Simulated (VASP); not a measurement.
BaS:

```
Ba S
1.0
     3.71990    0.00000    0.00000
     0.00000    3.71990    0.00000
     0.00000    0.00000    3.71990
Ba S
1 1
Direct
  0.00000 0.00000 0.00000
  0.50000 0.50000 0.50000
```

This cell differs from its parent crystal: strain -3.0%.

Base run:

- Program: VASP 6.6.1
- Functional: r2SCAN
- Potentials or basis: VASP PAW PBE potentials, release 64 (Ba_sv, S)
- Cutoff: 520 eV
- k mesh: 6 × 6 × 6
- Occupations: gaussian, width 0.01 eV
- Spin: no spin polarisation

Its results: band gap on the k mesh 1.65 eV (least direct gap 1.69 eV); pressure 6.9 GPa.

**Question.** The run is repeated on the same cell with these changes: functional from r2SCAN to HSE06; k mesh from 6 × 6 × 6 to 4 × 4 × 4. What comes out?

**Answer.** Band gap on the k mesh 2.17 eV (least direct gap 2.23 eV); pressure 6.0 GPa.

Several settings changed at once.

Caveats: some runs use coarse meshes; the structure was generated, so it needn't be the stable form of BaS; the PAW data sets were made with another functional, which shifts forces and pressure a little; spin-orbit coupling is left out, which moves the levels of the heavy elements; the cell stands under pressure (at least some runs).

A k mesh can miss the band edges.

Wall time of the runs with 2 atoms in the input: r2SCAN single point, 30 s; HSE06 single point, 3.4 min. They ran on one MPI rank of Intel Xeon Platinum 8488C (Sapphire Rapids). Launch command: `mpirun -np 1 vasp_std > vasp.out`. The times give a sense of scale, and aren't a controlled comparison. The hosts were shared with other jobs.
